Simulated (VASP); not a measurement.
GaAs, 2 atoms in the cell. Symmetry: R3m, No. 160, trigonal system. The conventional cell has a = 4.033 Å, b = 4.033 Å, c = 10.009 Å, α = 90.00°, β = 90.00°, γ = 120.00°. Within 3.3 Å of Ga (site symmetry 3m) lie 4 As at 2.47 to 2.50 Å. As (site symmetry 3m) has 4 Ga at 2.47 to 2.50 Å within 3.3 Å. 

| Property | Result |
| --- | --- |
| Program | VASP 6.6.1 |
| Task | relaxation of the atoms |
| Functional | PBE |
| Potentials or basis | VASP PAW PBE potentials, release 64 (Ga_d, As) |
| Cutoff | 520 eV |
| k mesh | 8 × 8 × 8 |
| Occupations | gaussian, width 0.01 eV |
| Spin | no spin polarisation |
| Dipole correction | no |
| Further INCAR settings | ALGO = Normal; EDIFF = 1e-06; IBRION = 2; EDIFFG = -0.001; NSW = 80 |

Potentials or basis: VASP PAW PBE potentials, release 64 (Ga_d, As).

Launch:

```sh
$ cat potpaw_PBE.64/Ga_d/POTCAR potpaw_PBE.64/As/POTCAR > POTCAR
$ mpirun -np 1 vasp_std > vasp.out
```

Hardware: 1 thread of AMD EPYC 7R13 Processor (Zen 3), with other jobs on the host.

Question: How long does it take, and how much memory?

Answer: It took 58 s on 1 thread of AMD EPYC 7R13 Processor (Zen 3), on a shared host, peak memory 0.16 GiB. Counts: scf iterations 19, k points 65, ion steps 3.
